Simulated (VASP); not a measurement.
# Ge4S3 (R3m) in VASP: single point with PBE

Aim: the single point of Ge4S3 with PBE.

Everything below comes from runs of VASP 6.6.1. Logs are shortened: lines on timing, memory, paths and dates and some standing lists are left out, and cuts for length are marked.

**1. The cell of the first run**

Symmetry: R3m, No. 160, trigonal system. The conventional cell has a = 6.040 Å, b = 6.040 Å, c = 18.748 Å, α = 90.00°, β = 90.00°, γ = 120.00°. Within 3.3 Å of Ge (site symmetry m) lie 4 S at 2.37 to 3.03 Å and 5 Ge at 2.61 to 3.21 Å. Ge (site symmetry 3m) has 1 S at 2.16 Å and 3 Ge at 2.61 Å within 2.9 Å. S (site symmetry 3m) has 9 Ge at 3.03 to 3.84 Å and 3 S at 3.88 Å within 4.0 Å. Within 3.1 Å of S (site symmetry 3m) lie 3 Ge at 2.37 Å. S (site symmetry 3m) has 4 Ge at 2.16 to 2.78 Å within 2.9 Å.

The cell was generated, and may not be a known phase.

**2. Single point, PBE**

File INCAR:

```
SYSTEM = Ge4S3
PREC = Accurate
ENCUT = 500
EDIFF = 1E-6
ISMEAR = 0
SIGMA = 0.2
LREAL = .FALSE.
LASPH = .TRUE.
NELM = 120
ALGO = Normal
ISIF = 2
LWAVE = .FALSE.
LCHARG = .TRUE.
GGA = PE
LELF = .TRUE.
LVHAR = .TRUE.
NBANDS = 46
GGA_COMPAT = .FALSE.
```

File KPOINTS:

```
regular mesh
0
G
  3 3 3
  0 0 0
```

File POSCAR:

```
Ge4S3
1.0
    3.0198793099      1.7435281304      6.2493081929
   -3.0198793099      1.7435281304      6.2493081929
    0.0000000000     -3.4870562670      6.2493081912
Ge S
4 3
Direct
    0.4295267603      0.9606464088      0.4295267603
    0.4295267603      0.4295267603      0.9606464088
    0.9606464088      0.4295267603      0.4295267603
    0.5085495613      0.5085495613      0.5085495613
    0.9279454292      0.9279454292      0.9279454292
    0.6851062764      0.6851062764      0.6851062764
    0.3934580537      0.3934580537      0.3934580537
```

Potentials or basis: VASP PAW PBE potentials, release 64 (Ge_d, S).

On the command line:

```console
$ cat potpaw_PBE.64/Ge_d/POTCAR potpaw_PBE.64/S/POTCAR > POTCAR
$ mpirun -np 1 vasp_std > vasp.out
```

OUTCAR:

```text
SYSTEM = Ge4S3
   PREC = Accurate
   ENCUT = 500
   EDIFF = 1E-6
   ISMEAR = 0
   LREAL = .FALSE.
   LASPH = .TRUE.
   NELM = 120
   ISIF = 2
   GGA = PE

 ion  position               nearest neighbor table
   1  0.430  0.961  0.430-   6 2.37   4 2.61   7 2.78   2 2.83   3 2.83
   2  0.430  0.430  0.961-   6 2.37   4 2.61   7 2.78   3 2.83   1 2.83
   3  0.961  0.430  0.430-   6 2.37   4 2.61   7 2.78   2 2.83   1 2.83
   4  0.509  0.509  0.509-   7 2.16   2 2.61   3 2.61   1 2.61
   5  0.928  0.928  0.928-
   6  0.685  0.685  0.685-   2 2.37   1 2.37   3 2.37
   7  0.393  0.393  0.393-   4 2.16   3 2.78   1 2.78   2 2.78

  LATTYP: Found a trigonal (rhomboedric) cell.
 ALAT       =     7.1563548178
 COS(alpha) =     0.6438561586

  Lattice vectors:

 A1 = (   3.0198793099,   1.7435281304,   6.2493081929)
 A2 = (  -3.0198793099,   1.7435281304,   6.2493081929)
 A3 = (   0.0000000000,  -3.4870562670,   6.2493081912)

Analysis of symmetry for initial positions (statically):
=====================================================================
 Subroutine PRICEL returns:
 Original cell was already a primitive cell.

 Routine SETGRP: Setting up the symmetry group for a
 trigonal (rhombohedral) supercell.

 Subroutine GETGRP returns: Found  6 space group operations
 (whereof  6 operations were pure point group operations)
 out of a pool of 12 trial point group operations.

The static configuration has the point symmetry C_3v.

Analysis of symmetry for dynamics (positions and initial velocities):
=====================================================================
 Subroutine PRICEL returns:
 Original cell was already a primitive cell.

 Routine SETGRP: Setting up the symmetry group for a
 trigonal (rhombohedral) supercell.

 Subroutine GETGRP returns: Found  6 space group operations
 (whereof  6 operations were pure point group operations)
 out of a pool of 12 trial point group operations.

The dynamic configuration has the point symmetry C_3v.

 Subroutine INISYM returns: Found  6 space group operations
 (whereof  6 operations are pure point group operations),
 and found     1 'primitive' translations

----------------------------------------------------------------------------------------

                                     Primitive cell

  volume of cell :     197.4248

  direct lattice vectors                    reciprocal lattice vectors
     3.019879310  1.743528130  6.249308193     0.165569531  0.095591613  0.053339237
    -3.019879310  1.743528130  6.249308193    -0.165569531  0.095591613  0.053339237
     0.000000000 -3.487056267  6.249308191     0.000000000 -0.191183226  0.053339237

  length of vectors
     7.156354818  7.156354818  7.156354818     0.198484509  0.198484509  0.198484509

  position of ions in fractional coordinates (direct lattice)
     0.429526760  0.960646409  0.429526760
     0.429526760  0.429526760  0.960646409
     0.960646409  0.429526760  0.429526760
     0.508549561  0.508549561  0.508549561
     0.927945429  0.927945429  0.927945429
     0.685106276  0.685106276  0.685106276
     0.393458054  0.393458054  0.393458054

  ion indices of the primitive-cell ions
   primitive index   ion index
                 1           1
                 2           2
                 3           3
                 4           4
                 5           5
                 6           6
                 7           7

----------------------------------------------------------------------------------------

 KPOINTS: regular mesh

Automatic generation of k-mesh.
 Grid dimensions read from file:
 generate k-points for:    3    3    3

 Generating k-lattice:

  Cartesian coordinates                     Fractional coordinates (reciprocal lattice)
     0.055189844  0.031863871  0.017779746     0.333333333  0.000000000  0.000000000
    -0.055189844  0.031863871  0.017779746     0.000000000  0.333333333  0.000000000
     0.000000000 -0.063727742  0.017779746     0.000000000  0.000000000  0.333333333

  Length of vectors
     0.066161503  0.066161503  0.066161503

  Shift w.r.t. Gamma in fractional coordinates (k-lattice)
     0.000000000  0.000000000  0.000000000

 Subroutine IBZKPT returns following result:
 ===========================================

 Found      6 irreducible k-points:

 Following reciprocal coordinates:
            Coordinates               Weight
  0.000000  0.000000  0.000000      1.000000
  0.333333 -0.000000 -0.000000      6.000000
  0.333333  0.333333 -0.000000      6.000000
 -0.333333  0.333333  0.000000      6.000000
  0.333333  0.333333  0.333333      2.000000
 -0.333333  0.333333  0.333333      6.000000
   k-points           NKPTS =      6   k-points in BZ     NKDIM =      6   number of bands    NBANDS=     46
   number of dos      NEDOS =    301   number of ions     NIONS =      7
   total plane-waves  NPLWV = 157464
   dimension x,y,z NGX =    54 NGY =   54 NGZ =   54
   dimension x,y,z NGXF=   108 NGYF=  108 NGZF=  108
   ions per type =               4   3
   NGX,Y,Z   is equivalent  to a cutoff of  12.54, 12.54, 12.54 a.u.
   NGXF,Y,Z  is equivalent  to a cutoff of  25.09, 25.09, 25.09 a.u.
 SYSTEM =  Ge4S3
   PREC   = accura    normal or accurate (medium, high low for compatibility)
   ISTART =      0    job   : 0-new  1-cont  2-samecut
   ICHARG =      2    charge: 1-file 2-atom 10-const
   ISPIN  =      1    spin polarized calculation?
   LNONCOLLINEAR =      F non collinear calculations
   LSORBIT =      F    spin-orbit coupling
   LASPH  =      T    aspherical Exc in radial PAW
   ENCUT  =  500.0 eV  36.75 Ry    6.06 a.u.  13.05 13.05 13.05*2*pi/ulx,y,z
   NELM   =    120;   NELMIN=  2; NELMDL= -5     # of ELM steps
   EDIFF  = 0.1E-05   stopping-criterion for ELM
   LREAL  =      F    real-space projection
   EDIFFG = 0.1E-04   stopping-criterion for IOM
   NSW    =      0    number of steps for IOM
   IBRION =     -1    ionic relax: 0-MD 1-quasi-New 2-CG
   NFREE  =      0    steps in history (QN), initial steepest desc. (CG)
   ISIF   =      2    stress and relaxation
   ISYM   =      2    0-nonsym 1-usesym 2-fastsym
   POTIM  = 0.5000    time-step for ionic-motion
   TEBEG  =    0.0;   TEEND  =   0.0 temperature during run
   PSTRESS=    0.0 pullay stress
   NELECT =      74.0000    total number of electrons
   NUPDOWN=      -1.0000    fix difference up-down
   EMIN   =  10.00;   EMAX   =-10.00  energy-range for DOS
   EFERMI =   0.00;   METHOD = LEGACY
   ISMEAR =     0;   SIGMA  =   0.20  broadening in eV -4-tet -1-fermi 0-gaus
   EFERMI_NEDOS =   21; number of points for ismear=-14 and -15
   IALGO  =     38    algorithm
   IMIX   =      4    mixing-type and parameters
     AMIX     =   0.40;   BMIX     =  1.00
     AMIX_MAG =   1.60;   BMIX_MAG =  1.00
  volume/ion in A,a.u.               =      28.20       190.33
  Fermi-wavevector in a.u.,A,eV,Ry     =   1.180370  2.230576 18.956634  1.393273
  Thomas-Fermi vector in A             =   2.316664
   LORBIT       =      0    0 simple, 1 ext, 2 COOP (PROOUT), +10 PAW based schemes
   GGA     = PE    functional components
   LHFCALC =     F    Hartree Fock is set to
   AEXX    =    0.0000 exact exchange contribution
   IVDW    =     0    specifies the selected vdW correction
   LEPSILON=     F    determine dielectric tensor
   LRPA    =     F    only Hartree local field effects (RPA)
 non-spin polarized calculation
 Gauss-broadening in eV      SIGMA  =   0.20
  energy-cutoff  :      500.00
  volume of cell :      197.42
 maximum number of plane-waves:      5017
 NGX is ok and might be reduce to    54

 number of electron      73.9999991 magnetization

 Free energy of the ion-electron system (eV)
  ---------------------------------------------------
  ext. energy  EPLUGINS =         0.00000000
  ---------------------------------------------------
  free energy    TOTEN  =       -29.08801792 eV

  energy without entropy =      -29.01878194  energy(sigma->0) =      -29.05339993

 E-fermi :   2.4149     XC(G=0):  -8.2456

 val. band max:        2.3902547786   @ k =   0.3333   0.3333  -0.0000
 cond. band min:       2.5350411413   @ k =   0.3333   0.3333  -0.0000
 fundamental gap:      0.1447863626
 Fermi energy:         2.4148579502

 k-point     1 :       0.0000    0.0000    0.0000
  band No.  band energies     occupation
      1     -22.6090      2.00000
      2     -22.5918      2.00000
      3     -22.5918      2.00000
      4     -22.5562      2.00000
      5     -22.5543      2.00000
      6     -22.5543      2.00000
[... 38 lines left out ...]
     45       6.5572      0.00000
     46       7.2270      0.00000

 k-point     2 :       0.3333   -0.0000   -0.0000
  band No.  band energies     occupation
      1     -22.5967      2.00000
      2     -22.5866      2.00000
      3     -22.5737      2.00000
      4     -22.5629      2.00000
      5     -22.5539      2.00000
      6     -22.5513      2.00000
[... 38 lines left out ...]
     45       6.7054      0.00000
     46       7.2585      0.00000

 k-point     3 :       0.3333    0.3333   -0.0000
  band No.  band energies     occupation
      1     -22.5966      2.00000
      2     -22.5866      2.00000
      3     -22.5737      2.00000
      4     -22.5629      2.00000
      5     -22.5538      2.00000
      6     -22.5511      2.00000
[... 38 lines left out ...]
     45       6.7702      0.00000
     46       7.1295      0.00000

 k-point     4 :      -0.3333    0.3333    0.0000
  band No.  band energies     occupation
      1     -22.5839      2.00000
      2     -22.5835      2.00000
      3     -22.5687      2.00000
      4     -22.5636      2.00000
      5     -22.5538      2.00000
      6     -22.5514      2.00000
[... 38 lines left out ...]
     45       6.7097      0.00000
     46       7.0829      0.00000

 k-point     5 :       0.3333    0.3333    0.3333
  band No.  band energies     occupation
      1     -22.6089      2.00000
      2     -22.5918      2.00000
      3     -22.5918      2.00000
      4     -22.5557      2.00000
      5     -22.5542      2.00000
      6     -22.5542      2.00000
[... 38 lines left out ...]
     45       7.1333      0.00000
     46       7.2331      0.00000

 k-point     6 :      -0.3333    0.3333    0.3333
  band No.  band energies     occupation
      1     -22.5966      2.00000
      2     -22.5866      2.00000
      3     -22.5737      2.00000
      4     -22.5629      2.00000
      5     -22.5538      2.00000
      6     -22.5511      2.00000
[... 38 lines left out ...]
     45       7.1915      0.00000
     46       7.3756      0.00000

------------------------ aborting loop because EDIFF is reached ----------------------------------------

  FORCE on cell =-STRESS in cart. coord.  units (eV):
  Direction    XX          YY          ZZ          XY          YZ          ZX
  --------------------------------------------------------------------------------------
  -------------------------------------------------------------------------------------
  Total       -0.0880252     -0.0880252      0.3867399      0.0000000     -0.0000000      0.0000000
  in kB       -0.7143577     -0.7143577      3.1385408      0.0000000     -0.0000000      0.0000000
  external PRESSURE =       0.5699418 kB  Pullay stress =       0.0000000 kB

 VOLUME and BASIS-vectors are now :
 -----------------------------------------------------------------------------
  energy-cutoff  :      500.00
  volume of cell :      197.42
      direct lattice vectors                 reciprocal lattice vectors
     3.019879310  1.743528130  6.249308193     0.165569531  0.095591613  0.053339237
    -3.019879310  1.743528130  6.249308193    -0.165569531  0.095591613  0.053339237
     0.000000000 -3.487056267  6.249308191     0.000000000 -0.191183226  0.053339237

 POSITION                                       TOTAL-FORCE (eV/Angst)
 -----------------------------------------------------------------------------------
     -1.60392      0.92602     11.37187         0.027508     -0.015882     -0.005986
      0.00000     -1.85204     11.37187        -0.000000      0.031764     -0.005986
      1.60392      0.92602     11.37187        -0.027508     -0.015882     -0.005986
      0.00000     -0.00000      9.53425        -0.000000      0.000000     -0.066091
      0.00000     -0.00000     17.39705        -0.000000     -0.000000      0.000709
      0.00000     -0.00000     12.84432        -0.000000      0.000000     -0.016500
      0.00000     -0.00000      7.37652        -0.000000     -0.000000      0.099839
 -----------------------------------------------------------------------------------
    total drift:                               -0.000000      0.000000      0.000521

  FREE ENERGIE OF THE ION-ELECTRON SYSTEM (eV)
  ---------------------------------------------------
  free  energy   TOTEN  =       -29.0880179181 eV

  energy  without entropy=      -29.0187819395  energy(sigma->0) =      -29.05339993
```

Wall time 94 s (1 thread of Intel Xeon (Emerald Rapids), shared host); peak memory 0.4 GiB.

Results:

| Item | Value |
| --- | --- |
| Free energy | -29.0880 eV |
| Pressure | 0.1 GPa |
| Largest force | 0.100 eV/Å |

Forces in eV/Å, atoms in the order of the input:
```
Ge   0.028 -0.016 -0.006
Ge   0.000  0.032 -0.006
Ge  -0.028 -0.016 -0.006
Ge   0.000  0.000 -0.066
S    0.000  0.000  0.001
S    0.000  0.000 -0.017
S    0.000  0.000  0.100
```

Caveat: the k points lie up to 0.42 Å⁻¹ apart; this odd mesh misses L, so gap, dielectric constants and Born charges aren't listed.
